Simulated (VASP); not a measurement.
Crystal: B2W.

```
W B
1.0
     0.00000    2.69211    0.00000
     2.69211    0.00000    0.00000
     1.34605    1.34605   -3.30227
W B
1 2
Direct
  0.00000 0.00000 0.00000
  0.33300 0.33300 0.33400
  0.66700 0.66700 0.66600
```

| Property | Result |
| --- | --- |
| Program | VASP 6.6.1 |
| Task | relaxation of cell and atoms |
| Functional | LDA |
| Potentials or basis | VASP PAW LDA potentials, release 64 (W_sv, B) |
| Cutoff | 500 eV |
| k mesh | 7 × 7 × 7 |
| Occupations | methfessel-paxton, width 0.0439 eV |
| Spin | no spin polarisation |

At the start: pressure 71.5 GPa; volume 7.98 Å³/atom.

**Question.** How do energy, volume and symmetry change on relaxing?

**Answer.** Over 18 steps the energy falls by 387.4 meV/atom and the volume is 9.17 Å³/atom (+14.9 %); space group I4/mmm (No. 139, to 0.1 Å) before and after.

The path:
```tsv
step	energy change (eV)	largest force (eV/Å)	pressure (GPa)	volume (Å³)
1	0.0000	1.0854	71.48	23.93
2	1.3122	0.1556	-51.62	38.50
3	-0.8498	0.3022	-4.75	28.68
4	-0.8557	0.3413	-0.97	28.32
5	-0.8558	0.3539	0.09	28.23
6	-0.8929	0.6023	-1.50	28.30
7	-0.9080	0.7512	-2.88	28.37
8	-0.9348	0.8888	-1.88	28.19
9	-1.0429	1.0732	1.35	27.64
10	-1.1065	0.0141	11.16	26.54
11	-1.1310	0.5645	5.97	27.03
12	-1.1334	0.4561	6.98	26.92
13	-1.1547	0.0779	2.41	27.26
14	-1.1548	0.0533	2.58	27.25
15	-1.1610	0.0092	0.90	27.41
16	-1.1621	0.0186	-0.10	27.51
17	-1.1621	0.0205	-0.14	27.52
18	-1.1621	0.0092	0.08	27.50
```

Final structure:
```
W B
1.0
     0.00000    2.71765    0.00000
     2.71765    0.00000    0.00000
     1.35883    1.35883   -3.72402
W B
1 2
Direct
  0.00000 0.00000 0.00000
  0.30160 0.30160 0.39680
  0.69840 0.69840 0.60320
```

Caveat: the k points lie up to 0.35 Å⁻¹ apart in the final cell, too coarse for converged energies and pressures of a metal.

Cost: the LDA cell relaxation behind this (3 atoms in its input) took 69 s of wall time on one MPI rank of Intel Xeon 8481C. Command: `mpirun -np 1 vasp_std > vasp.out`. The host was shared with other jobs.
